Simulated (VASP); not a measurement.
# Al in VASP: notebook

The runs below take Al through single point, with PBE.

Program: VASP 6.6.1. These are calculated values, not measurements. Logs are shortened: lines on timing, memory, paths and dates and some standing lists are left out, and cuts for length are marked.

### 1 The cell of the first run

The typed cell holds 1 atom: a = 2.855 Å, b = 2.855 Å, c = 2.857 Å, α = 60.03°, β = 60.03°, γ = 90.00°.

### 2 Single point, PBE

Contents of INCAR:

```
SYSTEM = Al
PREC = Accurate
ENCUT = 500
EDIFF = 1E-6
ISMEAR = 0
SIGMA = 0.1
LREAL = .False.
LASPH = .True.
NELM = 120
ALGO = Normal
ISIF = 2
LWAVE = .False.
LCHARG = .True.
GGA = PE
LELF = .True.
LVHAR = .True.
NBANDS = 8
ISYM = 0
GGA_COMPAT = .False.
```

Contents of KPOINTS:

```
Automatic mesh
0
Gamma
  12 12 17
  0 0 0
```

Contents of POSCAR:

```
Al
1.0
    2.8545944809      0.0000000000      0.0000000000
    0.0000000000      2.8545944809      0.0000000000
    1.4272972405      1.4272972405      2.0224828605
Al
1
Direct
    0.0000000000      0.0000000000      0.0000000000
```

Potentials or basis: VASP PAW PBE potentials, release 64 (Al).

On the command line:

```console
cat potpaw_PBE.64/Al/POTCAR > POTCAR
mpirun -np 1 vasp_std > vasp.out
```

OUTCAR:

```text
SYSTEM = Al
   PREC = Accurate
   ENCUT = 500
   EDIFF = 1E-6
   ISMEAR = 0
   LREAL = .False.
   LASPH = .True.
   NELM = 120
   ISIF = 2
   GGA = PE
   ISYM = 0

 ion  position               nearest neighbor table
   1  0.000  0.000  0.000-

IMPORTANT INFORMATION: All symmetrisations will be switched off!
NOSYMM: (Re-)initialisation of all symmetry stuff for point group C_1.

----------------------------------------------------------------------------------------

                                     Primitive cell

  volume of cell :      16.4806

  direct lattice vectors                    reciprocal lattice vectors
     2.854594481  0.000000000  0.000000000     0.350312455  0.000000000 -0.247220884
     0.000000000  2.854594481  0.000000000     0.000000000  0.350312455 -0.247220884
     1.427297240  1.427297240  2.022482860     0.000000000  0.000000000  0.494441767

  length of vectors
     2.854594481  2.854594481  2.857409972     0.428762150  0.428762150  0.494441767

  position of ions in fractional coordinates (direct lattice)
     0.000000000  0.000000000  0.000000000

  ion indices of the primitive-cell ions
   primitive index   ion index
                 1           1

----------------------------------------------------------------------------------------

 KPOINTS: Automatic mesh

Automatic generation of k-mesh.
 Grid dimensions read from file:
 generate k-points for:   12   12   17

 Generating k-lattice:

  Cartesian coordinates                     Fractional coordinates (reciprocal lattice)
     0.029192705  0.000000000 -0.020601740     0.083333333  0.000000000  0.000000000
     0.000000000  0.029192705 -0.020601740     0.000000000  0.083333333  0.000000000
     0.000000000  0.000000000  0.029084810     0.000000000  0.000000000  0.058823529

  Length of vectors
     0.035730179  0.035730179  0.029084810

  Shift w.r.t. Gamma in fractional coordinates (k-lattice)
     0.000000000  0.000000000  0.000000000

 -----------------------------------------------------------------------------
|                                                                             |
|           W    W    AA    RRRRR   N    N  II  N    N   GGGG   !!!           |
|           W    W   A  A   R    R  NN   N  II  NN   N  G    G  !!!           |
|           W    W  A    A  R    R  N N  N  II  N N  N  G       !!!           |
|           W WW W  AAAAAA  RRRRR   N  N N  II  N  N N  G  GGG   !            |
|           WW  WW  A    A  R   R   N   NN  II  N   NN  G    G                |
|           W    W  A    A  R    R  N    N  II  N    N   GGGG   !!!           |
[... 71 lines left out ...]
   ISYM   =      0    0-nonsym 1-usesym 2-fastsym
   POTIM  = 0.5000    time-step for ionic-motion
   TEBEG  =    0.0;   TEEND  =   0.0 temperature during run
   PSTRESS=    0.0 pullay stress
   NELECT =       3.0000    total number of electrons
   NUPDOWN=      -1.0000    fix difference up-down
   EMIN   =  10.00;   EMAX   =-10.00  energy-range for DOS
   EFERMI =   0.00;   METHOD = LEGACY
   ISMEAR =     0;   SIGMA  =   0.10  broadening in eV -4-tet -1-fermi 0-gaus
   EFERMI_NEDOS =   21; number of points for ismear=-14 and -15
   IALGO  =     38    algorithm
   IMIX   =      4    mixing-type and parameters
     AMIX     =   0.40;   BMIX     =  1.00
     AMIX_MAG =   1.60;   BMIX_MAG =  1.00
  volume/ion in A,a.u.               =      16.48       111.22
  Fermi-wavevector in a.u.,A,eV,Ry     =   0.927806  1.753300 11.712231  0.860825
  Thomas-Fermi vector in A             =   2.053915
   LORBIT       =      0    0 simple, 1 ext, 2 COOP (PROOUT), +10 PAW based schemes
   GGA     = PE    functional components
   LHFCALC =     F    Hartree Fock is set to
   AEXX    =    0.0000 exact exchange contribution
   IVDW    =     0    specifies the selected vdW correction
   LEPSILON=     F    determine dielectric tensor
   LRPA    =     F    only Hartree local field effects (RPA)
 non-spin polarized calculation
 Gauss-broadening in eV      SIGMA  =   0.10
  energy-cutoff  :      500.00
  volume of cell :       16.48
 maximum number of plane-waves:       444
 NGX is ok and might be reduce to    24

 number of electron       3.0000000 magnetization

 Free energy of the ion-electron system (eV)
  ---------------------------------------------------
  ext. energy  EPLUGINS =         0.00000000
  ---------------------------------------------------
  free energy    TOTEN  =        -3.74654565 eV

  energy without entropy =       -3.74383368  energy(sigma->0) =       -3.74518967

 E-fermi :   7.9908     XC(G=0): -10.2008

 val. band max:        7.9843680669   @ k =  -0.4167  -0.3333   0.1765
 cond. band min:       7.9954136623   @ k =   0.2500   0.4167   0.1765
 fundamental gap:      0.0110455954
 Fermi energy:         7.9908313462

 k-point     1 :       0.0000    0.0000    0.0000
  band No.  band energies     occupation
      1      -3.1301      2.00000
      2      20.6238      0.00000
      3      20.6456      0.00000
      4      20.6457      0.00000
      5      22.1368      0.00000
      6      22.1369      0.00000
      7      22.1435      0.00000
      8      24.4868      0.00000
[... 243 lines left out ...]
 k-point    24 :       0.3333    0.1667   -0.0000
  band No.  band energies     occupation
      1       1.5763      2.00000
      2       7.3135      2.00000
      3      13.1372      0.00000
      4      17.7033      0.00000
      5      19.6389      0.00000
      6      22.9244      0.00000
      7      25.5714      0.00000
      8      28.1166      0.00000

 [... further k-points ...]

------------------------ aborting loop because EDIFF is reached ----------------------------------------

  FORCE on cell =-STRESS in cart. coord.  units (eV):
  Direction    XX          YY          ZZ          XY          YZ          ZX
  --------------------------------------------------------------------------------------
  -------------------------------------------------------------------------------------
  Total        0.0412830      0.0412830     -0.0659320      0.0183506      0.0324108      0.0324108
  in kB        4.0133584      4.0133620     -6.4096343      1.7839661      3.1508425      3.1508449
  external PRESSURE =       0.5390287 kB  Pullay stress =       0.0000000 kB

 VOLUME and BASIS-vectors are now :
 -----------------------------------------------------------------------------
  energy-cutoff  :      500.00
  volume of cell :       16.48
      direct lattice vectors                 reciprocal lattice vectors
     2.854594481  0.000000000  0.000000000     0.350312455  0.000000000 -0.247220884
     0.000000000  2.854594481  0.000000000     0.000000000  0.350312455 -0.247220884
     1.427297240  1.427297240  2.022482860     0.000000000  0.000000000  0.494441767

 POSITION                                       TOTAL-FORCE (eV/Angst)
 -----------------------------------------------------------------------------------
      0.00000      0.00000      0.00000        -0.000000     -0.000000     -0.000000
 -----------------------------------------------------------------------------------
    total drift:                               -0.000000     -0.000000     -0.000000

  FREE ENERGIE OF THE ION-ELECTRON SYSTEM (eV)
  ---------------------------------------------------
  free  energy   TOTEN  =        -3.7465456474 eV

  energy  without entropy=       -3.7438336829  energy(sigma->0) =       -3.74518967
```

OSZICAR:

```text
N       E                     dE             d eps       ncg     rms          rms(c)
DAV:   1    -0.241412958126E+01   -0.24141E+01   -0.83047E+02 19704   0.195E+02
DAV:   2    -0.376215365851E+01   -0.13480E+01   -0.13165E+01 27200   0.183E+01
DAV:   3    -0.376902217991E+01   -0.68685E-02   -0.68573E-02 25320   0.144E+00
DAV:   4    -0.376903974083E+01   -0.17561E-04   -0.17561E-04 30568   0.626E-02
DAV:   5    -0.376903978846E+01   -0.47630E-07   -0.47038E-07 25792   0.178E-03    0.130E+00
DAV:   6    -0.375604019238E+01    0.13000E-01   -0.16439E-03 26168   0.193E-01    0.759E-01
DAV:   7    -0.374655251155E+01    0.94877E-02   -0.49356E-03 25488   0.313E-01    0.147E-01
DAV:   8    -0.374654753554E+01    0.49760E-05   -0.13353E-05 28144   0.261E-02    0.820E-03
DAV:   9    -0.374654599954E+01    0.15360E-05   -0.83340E-07 27968   0.402E-03    0.679E-04
DAV:  10    -0.374654564737E+01    0.35217E-06   -0.36653E-09 16968   0.420E-04
   1 F= -.37465456E+01 E0= -.37451897E+01  d E =-.271196E-02
```

Wall time 1.8 min (1 thread of Intel Xeon (Emerald Rapids), shared host); peak memory 0.24 GiB.

Results:

| Item | Value |
| --- | --- |
| Free energy | -3.7465 eV |
| Pressure | 0.1 GPa |
| Band gap on the k mesh | zero (an odd number of electrons rules out a gap without spin polarisation) |

Stress tensor (GPa, compression positive):
```
 0.40  0.18  0.32
 0.18  0.40  0.32
 0.32  0.32 -0.64
```

### 3 Single point, PBE

This run uses another cell than the first one, of 16.34 Å³/atom.

Contents of INCAR:

```
PREC = Accurate
ENCUT = 500
EDIFF = 1E-6
ISMEAR = 0
SIGMA = 0.1
LREAL = False
LASPH = True
NELM = 120
ALGO = Normal
ISIF = 2
LWAVE = False
LCHARG = True
GGA = PE
LELF = True
LVHAR = True
ISYM = 0
NBANDS = 8
GGA_COMPAT = False
```

Contents of KPOINTS:

```
regular mesh
0
Gamma
  12 12 17
```

Contents of POSCAR:

```
Al
1.0
    2.8545390719     -0.0000554090      0.0177857928
   -0.0000554090      2.8545390719      0.0177857928
    1.4398430824      1.4398430824      2.0230261632
Al
1
Direct
    0.0000000000      0.0000000000      0.0000000000
```

Potentials or basis: VASP PAW PBE potentials, release 64 (Al).

On the command line:

```console
cat potpaw_PBE.64/Al/POTCAR > POTCAR
mpirun -np 1 vasp_std > vasp.out
```

OUTCAR:

```text
PREC = Accurate
   ENCUT = 500
   EDIFF = 1E-6
   ISMEAR = 0
   LREAL = False
   LASPH = True
   NELM = 120
   ISIF = 2
   GGA = PE
   ISYM = 0

 ion  position               nearest neighbor table
   1  0.000  0.000  0.000-

IMPORTANT INFORMATION: All symmetrisations will be switched off!
NOSYMM: (Re-)initialisation of all symmetry stuff for point group C_1.

----------------------------------------------------------------------------------------

                                     Primitive cell

  volume of cell :      16.3382

  direct lattice vectors                    reciprocal lattice vectors
     2.854539072 -0.000055409  0.017785793     0.351886731  0.001574276 -0.251567871
    -0.000055409  2.854539072  0.017785793     0.001574276  0.351886731 -0.251567871
     1.439843082  1.439843082  2.023026163    -0.003107515 -0.003107515  0.498732387

  length of vectors
     2.854594481  2.854594481  2.870353822     0.432565767  0.432565767  0.498751749

  position of ions in fractional coordinates (direct lattice)
     0.000000000  0.000000000  0.000000000

  ion indices of the primitive-cell ions
   primitive index   ion index
                 1           1

[... 125 lines left out ...]
 Fermi energy:         8.0760593758

 k-point     1 :       0.0000    0.0000    0.0000
  band No.  band energies     occupation
      1      -3.0995      2.00000
      2      20.5083      0.00000
      3      20.7455      0.00000
      4      21.0774      0.00000
      5      22.0336      0.00000
      6      22.3080      0.00000
      7      22.6529      0.00000
      8      24.6900      0.00000
[... 243 lines left out ...]
 k-point    24 :      -0.0833    0.5000    0.0000
  band No.  band energies     occupation
      1       3.0768      2.00000
      2       4.6240      2.00000
      3      17.1480      0.00000
      4      17.5911      0.00000
      5      19.3171      0.00000
      6      21.5756      0.00000
      7      24.6526      0.00000
      8      25.1807      0.00000

 [... further k-points ...]

------------------------ aborting loop because EDIFF is reached ----------------------------------------

  FORCE on cell =-STRESS in cart. coord.  units (eV):
  Direction    XX          YY          ZZ          XY          YZ          ZX
  --------------------------------------------------------------------------------------
  -------------------------------------------------------------------------------------
  Total        0.1151029      0.1151029     -0.0055260     -0.0040941     -0.0013756     -0.0013756
  in kB       11.2873650     11.2873622     -0.5418964     -0.4014777     -0.1348955     -0.1348976
  external PRESSURE =       7.3442769 kB  Pullay stress =       0.0000000 kB

 VOLUME and BASIS-vectors are now :
 -----------------------------------------------------------------------------
  energy-cutoff  :      500.00
  volume of cell :       16.34
      direct lattice vectors                 reciprocal lattice vectors
     2.854539072 -0.000055409  0.017785793     0.351886731  0.001574276 -0.251567871
    -0.000055409  2.854539072  0.017785793     0.001574276  0.351886731 -0.251567871
     1.439843082  1.439843082  2.023026163    -0.003107515 -0.003107515  0.498732387

 POSITION                                       TOTAL-FORCE (eV/Angst)
 -----------------------------------------------------------------------------------
      0.00000      0.00000      0.00000         0.000000     -0.000000     -0.000000
 -----------------------------------------------------------------------------------
    total drift:                                0.000000     -0.000000     -0.000000

  FREE ENERGIE OF THE ION-ELECTRON SYSTEM (eV)
  ---------------------------------------------------
  free  energy   TOTEN  =        -3.7474256040 eV

  energy  without entropy=       -3.7451353950  energy(sigma->0) =       -3.74628050
```

stdout:

```text
POSCAR found type information on POSCAR Al
 POSCAR found :  1 types and       1 ions
 scaLAPACK will be used
 LDA part: xc-table for (Slater+PW92), standard interpolation
 POSCAR, INCAR and KPOINTS ok, starting setup
 FFT: planning ... GRIDC
 FFT: planning ... GRID_SOFT
 FFT: planning ... GRID
 WAVECAR not read
 entering main loop
```

Run time: 72 s. Hardware: 1 thread of Intel Xeon (Emerald Rapids), shared host; peak memory 0.24 GiB.

What came out:

| Property | Result |
| --- | --- |
| Free energy | -3.7474 eV |
| Pressure | 0.7 GPa |
| Band gap on the k mesh | zero (an odd number of electrons rules out a gap without spin polarisation) |
